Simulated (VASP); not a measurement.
Ta: single point with revPBE+D3(BJ)

Ta:

```xyz
1
Lattice="-1.6383 1.6383 1.6383 1.6383 -1.6383 1.6383 1.6383 1.6383 -1.6383" Properties=species:S:1:pos:R:3 pbc="T T T"
Ta    0.0000    0.0000    0.0000
```

| Property | Result |
| --- | --- |
| Program | VASP 6.6.1 |
| Task | single point |
| Functional | revPBE |
| Dispersion | D3(BJ) |
| Potentials or basis | VASP PAW PBE potentials, release 64 (Ta_pv) |
| Cutoff | 500 eV |
| k mesh | 13 × 13 × 13 |
| Occupations | fermi-dirac, width 0.15 eV |
| Spin | no spin polarisation |

| Item | Value |
| --- | --- |
| Pressure | 0.1 GPa |
| Band gap on the k mesh | zero (an odd number of electrons rules out a gap without spin polarisation) |
| Dispersion energy per atom | -1.205 eV |

Levels at points of the mesh, in eV from the Fermi level:
| k point | band 3 | band 4 | band 5 | band 6 | band 7 | band 8 | band 9 | band 10 |
| --- | --- | --- | --- | --- | --- | --- | --- | --- |
| (0.00, 0.00, 0.00) | -33.02 | -8.03 | 0.72 | 0.72 | 0.72 | 4.09 | 4.09 | 15.07 |

Run time: 10 s on 1 thread of Intel Xeon 8481C, on a shared host, peak memory 0.16 GiB.

Caveat: the dispersion term is far too large for a dense solid, which distorts pressure and volume; the PAW data sets were made with another functional, which shifts forces and pressure a little; spin-orbit coupling is left out, which moves the levels of the heavy elements.
